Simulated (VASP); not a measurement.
# Al3GaAs4 (P-4m2) in VASP: single point with PBE

Aim: the single point of Al3GaAs4 with PBE.

Everything below comes from runs of VASP 6.6.1. Logs are shortened: lines on timing, memory, paths and dates and some standing lists are left out, and cuts for length are marked.

## (1) The cell of the first run

It takes space group P-4m2 (No. 115, tetragonal). The conventional cell has a = 4.055 Å, b = 4.055 Å, c = 11.456 Å, α = 90.00°, β = 90.00°, γ = 90.00°. Within 3.3 Å of Al (site symmetry 2mm) lie 4 As at 2.48 Å. Within 3.3 Å of Al (site symmetry -4m2) lie 4 As at 2.48 Å. Within 3.3 Å of Ga (site symmetry -4m2) lie 4 As at 2.49 Å. As (site symmetry 2mm) has 4 Al at 2.48 Å within 3.3 Å. As (site symmetry 2mm) has 2 Al at 2.48 Å and 2 Ga at 2.49 Å within 3.3 Å.

## (2) Single point, PBE

POSCAR

```
Al3GaAs4
1.0
    4.0554812640      0.0000000000      0.0000000000
    0.0000000000      4.0554812640      0.0000000000
    0.0000000000      0.0000000000     11.4558317532
Al Ga As
3 1 4
Direct
    0.5000000000      0.5000000000      0.2502373507
    0.0000000000      0.0000000000      0.5000000000
    0.5000000000      0.5000000000      0.7497626493
    0.0000000000      0.0000000000      0.0000000000
    0.5000000000      0.0000000000      0.3751053182
    0.0000000000      0.5000000000      0.6248946818
    0.5000000000      0.0000000000      0.8741314296
    0.0000000000      0.5000000000      0.1258685704
```

INCAR.step1

```
ALGO = Normal
EDIFF = 1E-6
ENCUT = 520
GGA = PE
ISIF = 2
ISMEAR = 0
LASPH = True
LCHARG = True
LREAL = False
LWAVE = False
NBANDS = 31
NELM = 80
PREC = Accurate
SIGMA = 0.02
```

KPOINTS.step1

```
k-points
0
Gamma
  8 8 4
```

INCAR.step2

```
ALGO = Normal
EDIFF = 1E-6
ENCUT = 520
GGA = PE
ICHARG = 11
ISIF = 2
ISMEAR = -5
LASPH = True
LCHARG = False
LORBIT = 11
LREAL = False
LWAVE = False
NEDOS = 1001
NELM = 80
PREC = Accurate
SIGMA = 0.02
```

KPOINTS.step2

```
k-points
0
Gamma
  12 12 6
```

Potentials or basis: VASP PAW PBE potentials, release 64 (Al, Ga_d, As).

On the command line:

```bash
$ cat potpaw_PBE.64/Al/POTCAR potpaw_PBE.64/Ga_d/POTCAR potpaw_PBE.64/As/POTCAR > POTCAR
$ cp INCAR.step1 INCAR
$ cp KPOINTS.step1 KPOINTS
$ mpirun -np 1 vasp_std > vasp.out
$ cp INCAR.step2 INCAR
$ cp KPOINTS.step2 KPOINTS
$ mpirun -np 1 vasp_std > vasp.out
```

OUTCAR:

```text
EDIFF = 1E-6
   ENCUT = 520
   GGA = PE
   ICHARG = 11
   ISIF = 2
   ISMEAR = -5
   LASPH = True
   LORBIT = 11
   LREAL = False
   NELM = 80
   PREC = Accurate

 ion  position               nearest neighbor table
   1  0.500  0.500  0.250-   8 2.48   8 2.48   5 2.48   5 2.48
   2  0.000  0.000  0.500-   5 2.48   6 2.48   6 2.48   5 2.48
   3  0.500  0.500  0.750-   7 2.48   7 2.48   6 2.48   6 2.48
   4  0.000  0.000  0.000-   7 2.49   8 2.49   8 2.49   7 2.49
   5  0.500  0.000  0.375-   1 2.48   1 2.48   2 2.48   2 2.48
   6  0.000  0.500  0.625-   3 2.48   3 2.48   2 2.48   2 2.48
   7  0.500  0.000  0.874-   3 2.48   3 2.48   4 2.49   4 2.49
   8  0.000  0.500  0.126-   1 2.48   1 2.48   4 2.49   4 2.49

  LATTYP: Found a simple tetragonal cell.
 ALAT       =     4.0554812640
 C/A-ratio  =     2.8247773834

  Lattice vectors:

 A1 = (   4.0554812640,   0.0000000000,   0.0000000000)
 A2 = (   0.0000000000,   4.0554812640,   0.0000000000)
 A3 = (   0.0000000000,   0.0000000000,  11.4558317532)

Analysis of symmetry for initial positions (statically):
=====================================================================
 Subroutine PRICEL returns:
 Original cell was already a primitive cell.

 Routine SETGRP: Setting up the symmetry group for a
 simple tetragonal supercell.

 Subroutine GETGRP returns: Found  8 space group operations
 (whereof  8 operations were pure point group operations)
 out of a pool of 16 trial point group operations.

The static configuration has the point symmetry D_2d.

Analysis of symmetry for dynamics (positions and initial velocities):
=====================================================================
 Subroutine PRICEL returns:
 Original cell was already a primitive cell.

 Routine SETGRP: Setting up the symmetry group for a
 simple tetragonal supercell.

 Subroutine GETGRP returns: Found  8 space group operations
 (whereof  8 operations were pure point group operations)
 out of a pool of 16 trial point group operations.

The dynamic configuration has the point symmetry D_2d.

 Subroutine INISYM returns: Found  8 space group operations
 (whereof  8 operations are pure point group operations),
 and found     1 'primitive' translations

----------------------------------------------------------------------------------------

                                     Primitive cell

  volume of cell :     188.4132

  direct lattice vectors                    reciprocal lattice vectors
     4.055481264  0.000000000  0.000000000     0.246579859  0.000000000  0.000000000
     0.000000000  4.055481264  0.000000000     0.000000000  0.246579859  0.000000000
     0.000000000  0.000000000 11.455831753     0.000000000  0.000000000  0.087291785

  length of vectors
     4.055481264  4.055481264 11.455831753     0.246579859  0.246579859  0.087291785

  position of ions in fractional coordinates (direct lattice)
     0.500000000  0.500000000  0.250237351
     0.000000000  0.000000000  0.500000000
     0.500000000  0.500000000  0.749762649
     0.000000000  0.000000000  0.000000000
     0.500000000  0.000000000  0.375105318
     0.000000000  0.500000000  0.624894682
     0.500000000  0.000000000  0.874131430
     0.000000000  0.500000000  0.125868570

  ion indices of the primitive-cell ions
   primitive index   ion index
                 1           1
                 2           2
                 3           3
                 4           4
                 5           5
                 6           6
                 7           7
                 8           8

----------------------------------------------------------------------------------------

 KPOINTS: k-points

Automatic generation of k-mesh.
 Grid dimensions read from file:
 generate k-points for:   12   12    6

 Generating k-lattice:

  Cartesian coordinates                     Fractional coordinates (reciprocal lattice)
     0.020548322  0.000000000  0.000000000     0.083333333  0.000000000  0.000000000
     0.000000000  0.020548322  0.000000000     0.000000000  0.083333333  0.000000000
     0.000000000  0.000000000  0.014548631     0.000000000  0.000000000  0.166666667

  Length of vectors
     0.020548322  0.020548322  0.014548631

  Shift w.r.t. Gamma in fractional coordinates (k-lattice)
     0.000000000  0.000000000  0.000000000

 TETIRR: Found   1296 inequivalent tetrahedra from     5184

 Subroutine IBZKPT returns following result:
 ===========================================

 Found    112 irreducible k-points:

 Following reciprocal coordinates:
            Coordinates               Weight
  0.000000  0.000000  0.000000      1.000000
  0.083333  0.000000  0.000000      4.000000
  0.166667  0.000000  0.000000      4.000000
  0.250000  0.000000  0.000000      4.000000
  0.333333  0.000000  0.000000      4.000000
  0.416667  0.000000  0.000000      4.000000
[... 16 lines left out ...]
  0.333333  0.333333  0.000000      4.000000
  0.416667  0.333333  0.000000      8.000000
 [... further k-points ...]
   k-points           NKPTS =    112   k-points in BZ     NKDIM =    112   number of bands    NBANDS=     26
   number of dos      NEDOS =   1001   number of ions     NIONS =      8
   total plane-waves  NPLWV =  81000
   dimension x,y,z NGX =    30 NGY =   30 NGZ =   90
   dimension x,y,z NGXF=    60 NGYF=   60 NGZF=  180
   ions per type =               3   1   4
   NGX,Y,Z   is equivalent  to a cutoff of  12.30, 12.30, 13.06 a.u.
   NGXF,Y,Z  is equivalent  to a cutoff of  24.60, 24.60, 26.12 a.u.
 SYSTEM =  unknown system
   PREC   = accura    normal or accurate (medium, high low for compatibility)
   ISTART =      0    job   : 0-new  1-cont  2-samecut
   ICHARG =     11    charge: 1-file 2-atom 10-const
   ISPIN  =      1    spin polarized calculation?
   LNONCOLLINEAR =      F non collinear calculations
   LSORBIT =      F    spin-orbit coupling
   LASPH  =      T    aspherical Exc in radial PAW
   ENCUT  =  520.0 eV  38.22 Ry    6.18 a.u.   7.54  7.54 21.30*2*pi/ulx,y,z
   NELM   =     80;   NELMIN=  2; NELMDL=  0     # of ELM steps
   EDIFF  = 0.1E-05   stopping-criterion for ELM
   LREAL  =      F    real-space projection
   EDIFFG = 0.1E-04   stopping-criterion for IOM
   NSW    =      0    number of steps for IOM
   IBRION =     -1    ionic relax: 0-MD 1-quasi-New 2-CG
   NFREE  =      0    steps in history (QN), initial steepest desc. (CG)
   ISIF   =      2    stress and relaxation
   ISYM   =      2    0-nonsym 1-usesym 2-fastsym
   POTIM  = 0.5000    time-step for ionic-motion
   TEBEG  =    0.0;   TEEND  =   0.0 temperature during run
   PSTRESS=    0.0 pullay stress
   NELECT =      42.0000    total number of electrons
   NUPDOWN=      -1.0000    fix difference up-down
   EMIN   =  10.00;   EMAX   =-10.00  energy-range for DOS
   EFERMI =   0.00;   METHOD = LEGACY
   ISMEAR =    -5;   SIGMA  =   0.02  broadening in eV -4-tet -1-fermi 0-gaus
   EFERMI_NEDOS =   21; number of points for ismear=-14 and -15
   IALGO  =     38    algorithm
   IMIX   =      4    mixing-type and parameters
     AMIX     =   0.40;   BMIX     =  1.00
     AMIX_MAG =   1.60;   BMIX_MAG =  1.00
  volume/ion in A,a.u.               =      23.55       158.93
  Fermi-wavevector in a.u.,A,eV,Ry     =   0.992630  1.875799 13.406019  0.985315
  Thomas-Fermi vector in A             =   2.124455
   LORBIT       =     11    0 simple, 1 ext, 2 COOP (PROOUT), +10 PAW based schemes
   GGA     = PE    functional components
   LHFCALC =     F    Hartree Fock is set to
   AEXX    =    0.0000 exact exchange contribution
   IVDW    =     0    specifies the selected vdW correction
   LEPSILON=     F    determine dielectric tensor
   LRPA    =     F    only Hartree local field effects (RPA)
 non-spin polarized calculation
 Fermi weights with tetrahedron method with Bloechl corrections
  energy-cutoff  :      520.00
  volume of cell :      188.41
 maximum number of plane-waves:      5129

 number of electron      42.0000026 magnetization

 Free energy of the ion-electron system (eV)
  ---------------------------------------------------
  ext. energy  EPLUGINS =         0.00000000
  ---------------------------------------------------
  free energy    TOTEN  =       -36.42547412 eV

  energy without entropy =      -36.42547412  energy(sigma->0) =      -36.42547412

 E-fermi :   3.5805     XC(G=0):  -9.0218

 val. band max:        3.5682004713   @ k =   0.0000   0.0000   0.0000
 cond. band min:       4.8384540823   @ k =   0.0000   0.0000   0.0000
 fundamental gap:      1.2702536110
 Fermi energy:         3.5805284233

 k-point     1 :       0.0000    0.0000    0.0000
  band No.  band energies     occupation
      1     -10.9222      2.00000
      2     -10.8548      2.00000
      3     -10.8548      2.00000
      4     -10.8163      2.00000
      5     -10.8004      2.00000
      6      -8.2981      2.00000
[... 18 lines left out ...]
     25       5.9569      0.00000
     26       6.1048      0.00000

 k-point     2 :       0.0833    0.0000    0.0000
  band No.  band energies     occupation
      1     -10.9209      2.00000
      2     -10.8572      2.00000
      3     -10.8547      2.00000
      4     -10.8157      2.00000
      5     -10.8009      2.00000
      6      -8.2522      2.00000
[... 18 lines left out ...]
     25       6.1857      0.00000
     26       6.3315      0.00000

 k-point     3 :       0.1667    0.0000    0.0000
  band No.  band energies     occupation
      1     -10.9175      2.00000
      2     -10.8634      2.00000
      3     -10.8544      2.00000
      4     -10.8141      2.00000
      5     -10.8024      2.00000
      6      -8.1170      2.00000
[... 18 lines left out ...]
     25       6.5724      0.00000
     26       7.0203      0.00000

 k-point     4 :       0.2500    0.0000    0.0000
  band No.  band energies     occupation
      1     -10.9133      2.00000
      2     -10.8713      2.00000
      3     -10.8540      2.00000
      4     -10.8118      2.00000
      5     -10.8043      2.00000
      6      -7.9005      2.00000
[... 18 lines left out ...]
     25       6.6241      0.00000
     26       7.7711      0.00000

 k-point     5 :       0.3333    0.0000    0.0000
  band No.  band energies     occupation
      1     -10.9100      2.00000
      2     -10.8782      2.00000
      3     -10.8536      2.00000
      4     -10.8095      2.00000
      5     -10.8063      2.00000
      6      -7.6181      2.00000
[... 18 lines left out ...]
     25       6.8258      0.00000
     26       7.9936      0.00000

 k-point     6 :       0.4167    0.0000    0.0000
  band No.  band energies     occupation
      1     -10.9086      2.00000
      2     -10.8822      2.00000
      3     -10.8533      2.00000
      4     -10.8077      2.00000
      5     -10.8076      2.00000
      6      -7.2963      2.00000
[... 427 lines left out ...]
 k-point    21 :       0.4167    0.2500    0.0000
  band No.  band energies     occupation
      1     -10.9051      2.00000
      2     -10.8896      2.00000
      3     -10.8465      2.00000
      4     -10.8128      2.00000
      5     -10.8059      2.00000
      6      -6.9621      2.00000
[... 18 lines left out ...]
     25       6.9873      0.00000
     26       7.0402      0.00000

 k-point    22 :       0.5000    0.2500    0.0000
  band No.  band energies     occupation
      1     -10.9055      2.00000
      2     -10.8904      2.00000
      3     -10.8456      2.00000
      4     -10.8134      2.00000
      5     -10.8054      2.00000
      6      -6.7071      2.00000
[... 18 lines left out ...]
     25       7.1432      0.00000
     26       7.1867      0.00000

 k-point    23 :       0.3333    0.3333    0.0000
  band No.  band energies     occupation
      1     -10.9035      2.00000
      2     -10.8920      2.00000
      3     -10.8444      2.00000
      4     -10.8136      2.00000
      5     -10.8060      2.00000
      6      -7.0100      2.00000
[... 18 lines left out ...]
     25       6.8570      0.00000
     26       7.0011      0.00000

 k-point    24 :       0.4167    0.3333    0.0000
  band No.  band energies     occupation
      1     -10.9035      2.00000
      2     -10.8954      2.00000
      3     -10.8409      2.00000
      4     -10.8154      2.00000
      5     -10.8049      2.00000
      6      -6.7468      2.00000
[... 18 lines left out ...]
     25       6.8565      0.00000
     26       7.2110      0.00000

 [... further k-points ...]
[... 5 lines left out ...]
  --------------------------------------------------------------------------------------
  -------------------------------------------------------------------------------------
  Total        0.1116795      0.1116795      0.1458121      0.0000000      0.0000000      0.0000000
  in kB        0.9496699      0.9496699      1.2399177      0.0000000      0.0000000      0.0000000
  external PRESSURE =       1.0464192 kB  Pullay stress =       0.0000000 kB

 VOLUME and BASIS-vectors are now :
 -----------------------------------------------------------------------------
  energy-cutoff  :      520.00
  volume of cell :      188.41
      direct lattice vectors                 reciprocal lattice vectors
     4.055481264  0.000000000  0.000000000     0.246579859  0.000000000  0.000000000
     0.000000000  4.055481264  0.000000000     0.000000000  0.246579859  0.000000000
     0.000000000  0.000000000 11.455831753     0.000000000  0.000000000  0.087291785

 POSITION                                       TOTAL-FORCE (eV/Angst)
 -----------------------------------------------------------------------------------
      2.02774      2.02774      2.86668         0.000000     -0.000000      0.000930
      0.00000      0.00000      5.72792         0.000000      0.000000      0.000000
      2.02774      2.02774      8.58915         0.000000      0.000000     -0.000930
      0.00000      0.00000      0.00000         0.000000      0.000000      0.000000
      2.02774      0.00000      4.29714         0.000000      0.000000     -0.000248
      0.00000      2.02774      7.15869        -0.000000     -0.000000      0.000248
      2.02774      0.00000     10.01390         0.000000      0.000000     -0.004454
      0.00000      2.02774      1.44193         0.000000      0.000000      0.004454
 -----------------------------------------------------------------------------------
    total drift:                               -0.000000     -0.000000     -0.000000

  FREE ENERGIE OF THE ION-ELECTRON SYSTEM (eV)
  ---------------------------------------------------
  free  energy   TOTEN  =       -36.4254741167 eV

  energy  without entropy=      -36.4254741167  energy(sigma->0) =      -36.42547412

 total charge

# of ion       s       p       d       tot
------------------------------------------
    1        0.405   0.358   0.000   0.763
    2        0.404   0.355   0.000   0.760
    3        0.405   0.358   0.000   0.763
    4        0.878   0.750   9.987  11.615
    5        1.195   1.655   0.023   2.874
    6        1.195   1.655   0.023   2.874
    7        1.203   1.613   0.026   2.841
    8        1.203   1.613   0.026   2.841
--------------------------------------------------
tot          6.889   8.356  10.084  25.330
```

Run time: 4.7 min. Hardware: 1 thread of AMD EPYC 9R45 (Zen 5), shared host; peak memory 0.61 GiB.

Results:

| Quantity | Value |
| --- | --- |
| Valence electrons inside the program's atomic spheres | Al 0.76; Ga 11.62; As 2.87, 2.84 (each value once) |
